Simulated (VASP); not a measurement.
**NbP: single point with PBE**

The system is NbP.

```
Nb P
1.0
     3.32971    0.00000    0.00000
    -1.66485    2.88361    0.00000
     0.00000    0.00000    3.34172
Nb P
1 1
Direct
  0.00000 0.00000 0.50000
  0.66667 0.33333 0.00000
```

- Program: VASP 6.6.1
- Task: single point
- Functional: PBE
- Potentials or basis: VASP PAW PBE potentials, release 64 (Nb_sv, P)
- Cutoff: 500 eV
- k mesh: 18 × 18 × 16
- Occupations: gaussian, width 0.1 eV
- Spin: no spin polarisation

The pressure is -0.4 GPa and the band gap on the k mesh is zero (bands 9 and 10 overlap by 0.52 eV).

Stress tensor (GPa, compression positive):
```
-0.36  0.00  0.00
 0.00 -0.36  0.00
 0.00  0.00 -0.45
```

Levels at points of the mesh, in eV from the Fermi level:
```
           k point  band 5  band 6  band 7  band 8  band 9  band 10  band 11  band 12  band 13  band 14
(0.00, 0.00, 0.00)  -12.52   -2.69   -1.99   -1.99   -0.25     1.82     1.82     4.69     4.69     5.64
(0.50, 0.00, 0.00)  -10.17   -5.88   -2.82   -2.26   -0.43     1.08     3.17     3.74     5.15     6.31
(0.00, 0.00, 0.50)  -10.38   -6.52   -1.35   -1.35   -0.22    -0.22     2.54     3.58     3.58     8.00
(0.50, 0.00, 0.50)  -10.03   -4.84   -4.15   -3.08    0.00     2.97     3.32     4.30     5.99     7.08
```

It took 58 s on 1 thread of Intel Xeon 8481C, with other jobs on the host, peak memory 0.26 GiB.
